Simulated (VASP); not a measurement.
## Si: single point with LDA

Si:

```
CELL_PARAMETERS angstrom
0.00000 2.65990 4.64324
2.42227 0.00000 4.64324
2.42227 2.65990 0.00000
ATOMIC_POSITIONS crystal
Si 0.22023 0.22023 0.77977
Si 0.77977 0.77977 0.22023
Si 0.27261 0.72739 0.27261
Si 0.72739 0.27261 0.72739
```

```yaml
Program: VASP 6.6.1
Task: single point
Functional: LDA
Potentials_or_basis: VASP PAW LDA potentials, release 64 (Si)
Cutoff: 500 eV
k_mesh: 8 × 8 × 8
Occupations: gaussian, width 0.02 eV
Spin: no spin polarisation
Dipole_correction: no
Further_INCAR_settings: ALGO = Normal; EDIFF = 1e-06; NBANDS = 16
```

| Quantity | Value |
| --- | --- |
| Pressure | -0.6 GPa |
| Largest force | 0.080 eV/Å |
| Band gap on the k mesh | zero (bands 8 and 9 overlap by 3.71 eV) |

Forces in eV/Å, atoms in the order of the input:
```
Si   0.000  0.000  0.080
Si   0.000  0.000 -0.080
Si   0.000 -0.027  0.000
Si   0.000  0.027  0.000
```

Stress tensor (GPa, compression positive):
```
-0.26  0.00  0.00
 0.00 -0.27  0.00
 0.00  0.00 -1.41
```

Levels at points of the mesh, in eV from the Fermi level:
```
           k point  band 5  band 6  band 7  band 8  band 9  band 10  band 11  band 12
(0.00, 0.00, 0.00)   -2.22   -2.21   -1.87   -1.85   -1.36     1.30     1.88     5.03
(0.50, 0.00, 0.00)   -1.61   -1.38   -1.22    0.27    0.45     0.60     3.08     3.13
(0.50, 0.50, 0.00)   -2.62   -2.39    0.05    1.02    1.88     2.84     2.87     3.24
(0.50, 0.00, 0.50)   -5.55   -5.12   -2.94   -2.51   -1.98    -1.69     5.14     6.17
(0.00, 0.50, 0.50)   -6.85   -6.39   -2.42   -2.02   -1.76     1.37     4.58     5.21
```

Run time: 49 s on 1 thread of Intel Xeon 8481C, on a shared host, peak memory 0.19 GiB.
